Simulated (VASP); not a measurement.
A run of VASP 6.6.1 is set up as follows.

INCAR

```
  ALGO = Normal
  EDIFF = 1E-6
  ENCUT = 500
  GGA = PE
  GGA_COMPAT = F
  ISIF = 2
  ISMEAR = 0
  LASPH = T
  LCHARG = F
  LREAL = F
  LWAVE = F
  NBANDS = 28
  NELM = 120
  PREC = Accurate
  SIGMA = 0.2
```

The input KPOINTS:

```
k-points
0
Gamma
  8 8 8
```

The input POSCAR:

```
RuW2
1.0
   -1.3977283174      1.9258709018      4.3201681497
    1.3977283174     -1.9258709018      4.3201681497
    1.3977283174      1.9258709018     -4.3201681497
Ru W
1 2
Direct
    0.0000000000      0.0000000000      0.0000000000
    0.3375635081      0.3375635081      0.0000000000
    0.6624364919      0.6624364919      0.0000000000
```

Potentials or basis: VASP PAW PBE potentials, release 64 (Ru_pv, W_sv).

Launch:

```bash
$ cat potpaw_PBE.64/Ru_pv/POTCAR potpaw_PBE.64/W_sv/POTCAR > POTCAR
$ mpirun -np 1 vasp_std > vasp.out
```

Task: What does it give for the pressure?

Result: 0.4 GPa.

Task: Predict the largest force.

Result: 0.016 eV/Å.

Forces on the atoms (eV/Å):
```
Ru   0.000  0.000  0.000
W    0.000  0.000 -0.016
W    0.000  0.000  0.016
```

Cost: the PBE single point behind this (3 atoms in its input) needed 2 min (wall time) on one MPI rank of Intel Xeon (Emerald Rapids). The host was shared with other jobs, which can slow a run.
